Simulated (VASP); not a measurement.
# LiH (Fm-3m) in VASP: further runs, part 2 of 2

VASP 6.6.1.

## 4. Single point, PBE

Input file INCAR:

```
SYSTEM = LiH
PREC     = Accurate       ! precision mode
ENCUT    = 750            ! plane-wave cutoff, eV
EDIFF    = 1E-6           ! SCF threshold, eV
ISMEAR   = 0              ! smearing method
SIGMA    = 0.01           ! smearing width, eV
LREAL    = .False.        ! projectors in reciprocal space
LASPH    = .True.         ! aspherical terms in the spheres
NELM     = 120            ! most SCF steps
ALGO     = Normal         ! electronic algorithm
ISIF     = 2              ! what is computed and relaxed
LWAVE    = .False.        ! write WAVECAR
LCHARG   = .False.        ! write CHGCAR
GGA      = PE             ! functional
NBANDS   = 9              ! bands
GGA_COMPAT= .False.
```

Input file KPOINTS:

```
Automatic mesh
0
Gamma
  12 12 12
  0 0 0
```

Input file POSCAR:

```
LiH
1.0
    0.0000000000      2.0367500000      2.0367500000
    2.0367500000      0.0000000000      2.0367500000
    2.0367500000      2.0367500000      0.0000000000
Li H
1 1
Direct
    0.0000000000      0.0000000000      0.0000000000
    0.5000000000      0.5000000000      0.5000000000
```

On the command line:

```
> cat potpaw_PBE.64/Li_sv/POTCAR potpaw_PBE.64/H/POTCAR > POTCAR
> mpirun -np 1 vasp_std > vasp.out
```

Wall time 14 s (1 thread of Intel Xeon (Emerald Rapids), shared host); peak memory 0.16 GiB.

It converged, with:

| Item | Value |
| --- | --- |
| Free energy | -6.1223 eV |
| Pressure | -1.8 GPa |
| Band gap on the k mesh | 3.01 eV |

Levels at points of the mesh, in eV from the valence-band top:
```
           k point  band 1  band 2  band 3  band 4  band 5  band 6  band 7
(0.00, 0.00, 0.00)  -44.33   -5.26   15.47   17.41   17.41   17.41   22.03
(0.50, 0.00, 0.00)  -44.29   -2.49    4.80   13.25   16.07   16.07   18.60
(0.50, 0.50, 0.00)  -44.28    0.00    3.01   10.58   10.58   13.69   16.58
```

A k mesh can miss the band edges. As with any semilocal functional, this PBE gap is likely too small.

## 5. Single point, PBE

Input file INCAR:

```
PREC = Accurate
ENCUT = 750
EDIFF = 1E-6
ISMEAR = 0
SIGMA = 0.01
LREAL = False
LASPH = True
NELM = 120
ALGO = Normal
ISIF = 2
LWAVE = False
LCHARG = False
GGA = PE
NBANDS = 9
GGA_COMPAT = False
```

Input file KPOINTS:

```
Automatic mesh
0
Gamma
  18 18 18
```

POSCAR is that of step 4.

Potentials or basis: VASP PAW PBE potentials, release 64 (Li_sv, H).

On the command line:

```
> cat potpaw_PBE.64/Li_sv/POTCAR potpaw_PBE.64/H/POTCAR > POTCAR
> mpirun -np 1 vasp_std > vasp.out
```

OUTCAR:

```text
PREC = Accurate
   ENCUT = 750
   EDIFF = 1E-6
   ISMEAR = 0
   LREAL = False
   LASPH = True
   NELM = 120
   ISIF = 2
   GGA = PE

 ion  position               nearest neighbor table
   1  0.000  0.000  0.000-
   2  0.500  0.500  0.500-

  LATTYP: Found a face centered cubic cell.
 ALAT       =     4.0735000000

  Lattice vectors:

 A1 = (   0.0000000000,   2.0367500000,   2.0367500000)
 A2 = (   2.0367500000,   0.0000000000,   2.0367500000)
 A3 = (   2.0367500000,   2.0367500000,   0.0000000000)

Analysis of symmetry for initial positions (statically):
=====================================================================
 Subroutine PRICEL returns:
 Original cell was already a primitive cell.

 Routine SETGRP: Setting up the symmetry group for a
 face centered cubic supercell.

 Subroutine GETGRP returns: Found 48 space group operations
 (whereof 48 operations were pure point group operations)
 out of a pool of 48 trial point group operations.

The static configuration has the point symmetry O_h .

Analysis of symmetry for dynamics (positions and initial velocities):
=====================================================================
 Subroutine PRICEL returns:
 Original cell was already a primitive cell.

 Routine SETGRP: Setting up the symmetry group for a
 face centered cubic supercell.

 Subroutine GETGRP returns: Found 48 space group operations
 (whereof 48 operations were pure point group operations)
 out of a pool of 48 trial point group operations.

The dynamic configuration has the point symmetry O_h .

 Subroutine INISYM returns: Found 48 space group operations
 (whereof 48 operations are pure point group operations),
 and found     1 'primitive' translations

----------------------------------------------------------------------------------------

                                     Primitive cell

  volume of cell :      16.8983

[... 113 lines left out ...]
   GGA     = PE    functional components
   LHFCALC =     F    Hartree Fock is set to
   AEXX    =    0.0000 exact exchange contribution
   IVDW    =     0    specifies the selected vdW correction
   LEPSILON=     F    determine dielectric tensor
   LRPA    =     F    only Hartree local field effects (RPA)
 non-spin polarized calculation
 Gauss-broadening in eV      SIGMA  =   0.01
  energy-cutoff  :      750.00
  volume of cell :       16.90
 maximum number of plane-waves:       805
 NGX is ok and might be reduce to    28
   NGX = 13   NGY = 13   NGZ = 13

 number of electron       3.9999999 magnetization

 Free energy of the ion-electron system (eV)
  ---------------------------------------------------
  ext. energy  EPLUGINS =         0.00000000
  ---------------------------------------------------
  free energy    TOTEN  =        -6.12232979 eV

  energy without entropy =       -6.12232979  energy(sigma->0) =       -6.12232979

 E-fermi :  -0.0730     XC(G=0):  -8.3587

 val. band max:       -0.1322522275   @ k =   0.5000   0.5000   0.0000
 cond. band min:       2.8826257879   @ k =   0.5000   0.5000   0.0000
 fundamental gap:      3.0148780154
 Fermi energy:        -0.0730446250

 k-point     1 :       0.0000    0.0000    0.0000
  band No.  band energies     occupation
      1     -44.4618      2.00000
      2      -5.3896      2.00000
      3      15.3378      0.00000
      4      17.2744      0.00000
      5      17.2744      0.00000
      6      17.2744      0.00000
      7      21.9024      0.00000
      8      21.9024      0.00000
      9      21.9024      0.00000
[... 265 lines left out ...]
 k-point    24 :      -0.2222    0.0556    0.0000
  band No.  band energies     occupation
      1     -44.4430      2.00000
      2      -4.3642      2.00000
      3       9.6371      0.00000
      4      13.7292      0.00000
      5      15.6395      0.00000
      6      17.0474      0.00000
      7      20.7322      0.00000
      8      22.4696      0.00000
      9      23.0003      0.00000

 [... further k-points ...]

------------------------ aborting loop because EDIFF is reached ----------------------------------------

  FORCE on cell =-STRESS in cart. coord.  units (eV):
  Direction    XX          YY          ZZ          XY          YZ          ZX
  --------------------------------------------------------------------------------------
  -------------------------------------------------------------------------------------
  Total       -0.1925665     -0.1925665     -0.1925665     -0.0000000     -0.0000000     -0.0000000
  in kB      -18.2577917    -18.2577917    -18.2577917     -0.0000000     -0.0000000     -0.0000000
  external PRESSURE =     -18.2577917 kB  Pullay stress =       0.0000000 kB

 VOLUME and BASIS-vectors are now :
 -----------------------------------------------------------------------------
  energy-cutoff  :      750.00
  volume of cell :       16.90
      direct lattice vectors                 reciprocal lattice vectors
     0.000000000  2.036750000  2.036750000    -0.245489137  0.245489137  0.245489137
     2.036750000  0.000000000  2.036750000     0.245489137 -0.245489137  0.245489137
     2.036750000  2.036750000  0.000000000     0.245489137  0.245489137 -0.245489137

 POSITION                                       TOTAL-FORCE (eV/Angst)
 -----------------------------------------------------------------------------------
      0.00000      0.00000      0.00000        -0.000000     -0.000000     -0.000000
      2.03675      2.03675      2.03675         0.000000      0.000000      0.000000
 -----------------------------------------------------------------------------------
    total drift:                                0.000000      0.000000      0.000000

  FREE ENERGIE OF THE ION-ELECTRON SYSTEM (eV)
  ---------------------------------------------------
  free  energy   TOTEN  =        -6.1223297878 eV

  energy  without entropy=       -6.1223297878  energy(sigma->0) =       -6.12232979
```

OSZICAR:

```text
N       E                     dE             d eps       ncg     rms          rms(c)
DAV:   1    -0.208024906879E+00   -0.20802E+00   -0.18799E+03  3518   0.519E+02
DAV:   2    -0.627505822947E+01   -0.60670E+01   -0.60332E+01  5033   0.663E+01
DAV:   3    -0.636230606629E+01   -0.87248E-01   -0.87213E-01  4293   0.701E+00
DAV:   4    -0.636273194753E+01   -0.42588E-03   -0.42579E-03  4885   0.437E-01
DAV:   5    -0.636273379688E+01   -0.18494E-05   -0.18493E-05  4357   0.232E-02    0.286E+00
DAV:   6    -0.618025448771E+01    0.18248E+00   -0.15382E-01  3936   0.120E+00    0.142E+00
DAV:   7    -0.612046384661E+01    0.59791E-01   -0.19226E-01  4194   0.155E+00    0.217E-01
DAV:   8    -0.612237540172E+01   -0.19116E-02   -0.46729E-03  4182   0.449E-01    0.405E-02
DAV:   9    -0.612233141405E+01    0.43988E-04   -0.13991E-04  4586   0.465E-02    0.819E-03
DAV:  10    -0.612233003687E+01    0.13772E-05   -0.64718E-06  4104   0.181E-02    0.253E-03
DAV:  11    -0.612232978781E+01    0.24905E-06   -0.20620E-07  2700   0.209E-03
   1 F= -.61223298E+01 E0= -.61223298E+01  d E =-.173126E-20
```

stdout:

```text
POSCAR found type information on POSCAR LiH
 POSCAR found :  2 types and       2 ions
 scaLAPACK will be used
 LDA part: xc-table for (Slater+PW92), standard interpolation
 POSCAR, INCAR and KPOINTS ok, starting setup
 FFT: planning ... GRIDC
 FFT: planning ... GRID_SOFT
 FFT: planning ... GRID
 WAVECAR not read
 entering main loop
```

Run time: 52 s. Hardware: 1 thread of Intel Xeon (Emerald Rapids), shared host; peak memory 0.18 GiB.

What came out:

* Free energy: -6.1223 eV
* Pressure: -1.8 GPa
* Band gap on the k mesh: 3.01 eV

Levels at points of the mesh, in eV from the valence-band top:
| k point | band 1 | band 2 | band 3 | band 4 | band 5 | band 6 |
| --- | --- | --- | --- | --- | --- | --- |
| (0.00, 0.00, 0.00) | -44.33 | -5.26 | 15.47 | 17.41 | 17.41 | 17.41 |
| (0.50, 0.00, 0.00) | -44.29 | -2.49 | 4.80 | 13.25 | 16.07 | 16.07 |
| (0.50, 0.50, 0.00) | -44.28 | 0.00 | 3.01 | 10.58 | 10.58 | 13.69 |

A k mesh can miss the band edges. As with any semilocal functional, this PBE gap is likely too small.

## 6. Single point, PBE

Input file INCAR:

```
SYSTEM = LiH
PREC     = Accurate       ! precision mode
ENCUT    = 750            ! plane-wave cutoff, eV
EDIFF    = 1E-6           ! SCF threshold, eV
ISMEAR   = 0              ! smearing method
SIGMA    = 0.01           ! smearing width, eV
LREAL    = .False.        ! projectors in reciprocal space
LASPH    = .True.         ! aspherical terms in the spheres
NELM     = 120            ! most SCF steps
ALGO     = Normal         ! electronic algorithm
ISIF     = 2              ! what is computed and relaxed
LWAVE    = .False.        ! write WAVECAR
LCHARG   = .False.        ! write CHGCAR
GGA      = PE             ! functional
NBANDS   = 9              ! bands
GGA_COMPAT= .False.
```

Input file KPOINTS:

```
Automatic mesh
0
Gamma
  24 24 24
  0 0 0
```

POSCAR is that of step 5.

Potentials or basis: VASP PAW PBE potentials, release 64 (Li_sv, H).

On the command line:

```
> cat potpaw_PBE.64/Li_sv/POTCAR potpaw_PBE.64/H/POTCAR > POTCAR
> mpirun -np 1 vasp_std > vasp.out
```

Wall time 82 s (1 thread of Intel Xeon (Emerald Rapids), shared host); peak memory 0.23 GiB.

Results (log left out):

| Item | Value |
| --- | --- |
| Free energy | -6.1223 eV |
| Pressure | -1.8 GPa |
| Band gap on the k mesh | 3.01 eV |

Levels at points of the mesh, in eV from the valence-band top:
```csv
k point,band 1,band 2,band 3,band 4,band 5,band 6
"(0.00, 0.00, 0.00)",-44.33,-5.26,15.47,17.41,17.41,17.41
"(0.50, 0.00, 0.00)",-44.29,-2.49,4.80,13.25,16.07,16.07
"(0.50, 0.50, 0.00)",-44.28,0.00,3.01,10.58,10.58,13.69
```

A k mesh can miss the band edges.

## 7. Single point, HSE06

POSCAR is that of step 6.

Input file INCAR.step1:

```
PREC = Accurate ; ENCUT = 650
EDIFF = 1E-5 ; ISMEAR = 0
SIGMA = 0.01 ; LREAL = F
LASPH = T ; NELM = 120
ALGO = Normal ; ISIF = 2
LWAVE = T ; NBANDS = 9
GGA = PE ; GGA_COMPAT = F
```

Input file INCAR.step2:

```
PREC = Accurate ; ENCUT = 650
EDIFF = 1E-6 ; ISMEAR = 0
SIGMA = 0.01 ; LREAL = F
LASPH = T ; NELM = 120
ALGO = Normal ; ISIF = 2
LWAVE = F ; LCHARG = T
GGA = PE ; LHFCALC = T
HFSCREEN = 0.2079 ; PRECFOCK = Normal
LELF = T ; LVHAR = T
NBANDS = 9 ; ISTART = 1
GGA_COMPAT = F
```

Input file KPOINTS:

```
regular mesh
0
Gamma
  8 8 8
```

On the command line:

```
> cat potpaw_PBE.64/Li_sv/POTCAR potpaw_PBE.64/H/POTCAR > POTCAR
> cp INCAR.step1 INCAR
> mpirun -np 1 vasp_std > vasp.out
> cp INCAR.step2 INCAR
> mpirun -np 1 vasp_std > vasp.out
```

Wall time 5.6 min (1 thread of Intel Xeon (Emerald Rapids), shared host); peak memory 0.25 GiB.

The run converged. Its results:

```yaml
Free_energy: -6.7802 eV
Pressure: -2.4 GPa
Band_gap_on_the_k_mesh: 4.00 eV
```

Levels at points of the mesh, in eV from the valence-band top:
```tsv
k point	band 1	band 2	band 3	band 4	band 5	band 6	band 7
(0.00, 0.00, 0.00)	-47.33	-5.87	17.29	18.96	18.96	18.96	23.47
(0.50, 0.00, 0.00)	-47.29	-2.72	5.83	14.82	17.56	17.56	20.11
(0.50, 0.50, 0.00)	-47.28	0.00	4.00	11.92	11.92	14.97	18.22
```

Caveat: the PAW data sets were made with another functional, which shifts forces and pressure a little. A k mesh can miss the band edges.

## 8. Overview

```csv
level,k mesh,cutoff (eV),grid for exact exchange (PRECFOCK),share of exact exchange,screening parameter,gap on the mesh (eV),pressure (GPa)
PBE,6 × 6 × 6,750,-,-,-,3.01,-1.8
PBE,10 × 10 × 10,750,-,-,-,3.01,-1.8
PBE,12 × 12 × 12,750,-,-,-,3.01,-1.8
PBE,18 × 18 × 18,750,-,-,-,3.01,-1.8
PBE,24 × 24 × 24,750,-,-,-,3.01,-1.8
HSE06,8 × 8 × 8,650,Normal,0.25,0.2079 1/Å,4.00,-2.4
```

Alike in all rows: task single point; potentials or basis VASP PAW PBE potentials, release 64 (Li_sv, H); no spin polarisation; cell as given; smearing gaussian 0.01 eV.

Caveats: some runs use coarse meshes; the PAW data sets were made with another functional, which shifts forces and pressure a little (at least some runs).

Total energies depend on the potentials used, so only differences within one code and one set of settings carry meaning.
